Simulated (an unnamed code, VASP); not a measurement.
# CuO in VASP and in the unnamed code

File INCAR:

```
SYSTEM = CuO
PREC = Accurate
ENCUT = 520
EDIFF = 1E-7
ISMEAR = 0
SIGMA = 0.05
LREAL = .FALSE.
LASPH = .TRUE.
NELM = 150
ALGO = Normal
ISIF = 2
LWAVE = .FALSE.
LCHARG = .TRUE.
ISPIN = 2
MAGMOM = 1 -1 -1 1 0 0 0 0
LORBIT = 11
LMAXMIX = 4
LDAU = .TRUE.
LDAUTYPE = 2
LDAUL = 2 -1
LDAUU = 4 0
LDAUJ = 0 0
LDAUPRINT = 1
GGA = PE
LELF = .TRUE.
LVHAR = .TRUE.
NBANDS = 48
```

Contents of KPOINTS:

```
regular mesh
0
G
  6 6 4
  0 0 0
```

POSCAR

```
CuO
1.0
    4.1744184050      0.0000000000      0.3305692971
    0.0000000000      4.1521210669      0.0000000000
   -0.4124906602      0.0000000000      5.2015957502
Cu O
4 4
Direct
    0.2500000000      0.2500000000      0.0000000000
    0.2500000000     -0.2500000000      0.5000000000
    0.7500000000      0.7500000000      0.0000000000
    0.7500000000      0.2500000000      0.5000000000
    0.5000000000     -0.0000352670      0.2500000000
    0.5000000000      0.0000352670      0.7500000000
    1.0000000000      0.4999647330      0.2500000000
    1.0000000000      0.5000352670      0.7500000000
```

Input for the unnamed code:

```yaml
crystal:
  lattice:
    - [4.174418405, 0.0, 0.3305692971]
    - [0.0, 4.1521210669, 0.0]
    - [-0.4124906602, 0.0, 5.2015957502]
  atoms:
    - { symbol: Cu, position: [0.25, 0.25, 0.0], spin: 1.0 }
    - { symbol: Cu, position: [0.25, -0.25, 0.5], spin: -1.0 }
    - { symbol: O, position: [0.5, -3.5267e-05, 0.25] }
    - { symbol: O, position: [0.5, 3.5267e-05, 0.75] }
    - { symbol: Cu, position: [0.75, 0.75, 0.0], spin: -1.0 }
    - { symbol: Cu, position: [0.75, 0.25, 0.5], spin: 1.0 }
    - { symbol: O, position: [1.0, 0.499964733, 0.25] }
    - { symbol: O, position: [1.0, 0.500035267, 0.75] }
basis:
  ecutwfc: 420
  ecutrho_ratio: 4
kpoints:
  mp_grid: { grid: [6, 6, 4] }
hamiltonian:
  xc: pbe
  hubbard: { sites: [{ species: Cu, l: d, u_eff: 4.0 }] }
scf:
  occupations: { method: gaussian, width: 0.05 }
  lower_state_search: "off"
output:
  forces: true
  stress: true
  eigenvalues: true
  populations: true
  hubbard: { sites: [{ species: Cu, l: d }] }
magnetization:
  spin_polarized: true
checkpoint:
  read: start.run
  write: ck
  compress: false
  write_wavefunctions: false
  write_every: 100000
```

Alike in both runs: task single point; functional PBE; k mesh 6 × 6 × 4; occupations gaussian, width 0.05 eV; collinear spin; Hubbard terms Cu d U = 4.0 eV.

|  | VASP | unnamed code |
| --- | --- | --- |
| version | VASP 6.6.1 | unnamed code |
| potentials or method | VASP PAW PBE potentials, release 64 (Cu, O) | scalar-relativistic, plane waves, PAW |
| plane-wave cutoff (eV) | 520 | 420 |
| valence electrons in the cell | 68 | 100 |

|  | VASP | unnamed code | unnamed code less VASP |
| --- | --- | --- | --- |
| pressure (GPa) | -2.8 | -0.1 | +2.69 |
| net moment per atom (μB) | 0.00 | 0.00 | 0.000 |
| size of the moment on the site where the two differ most (μB) | 0.60 | 0.56 | -0.042 |

Site moments also hang on the region over which each program counts them. The programs project onto different local orbitals, so the same U acts differently, and such runs can settle in different states. VASP's potentials hold 68 valence electrons a cell and the unnamed code's 100, so a difference there can come from the potentials and not from the codes. The unnamed code's warnings: filled band counts differ across k points.

Cost of the runs:

|  | VASP | unnamed code |
| --- | --- | --- |
| wall time | not given | 7.2 s |
| run on | 1 core | 8 threads |
| processor | virtual AMD Turin | Arm Neoverse V1 |
| launch command | `mpirun -np 1 vasp_std > vasp.out` | `dft run input.yaml --threads 8 --pin off --max-ram 22528MiB --backend cpu --events-out ev --progress --plain --runs-dir out` |

Each time is that of a single run on a host shared with other jobs, which can slow it. A time includes anything else that the run computed. The unnamed code was a development build.
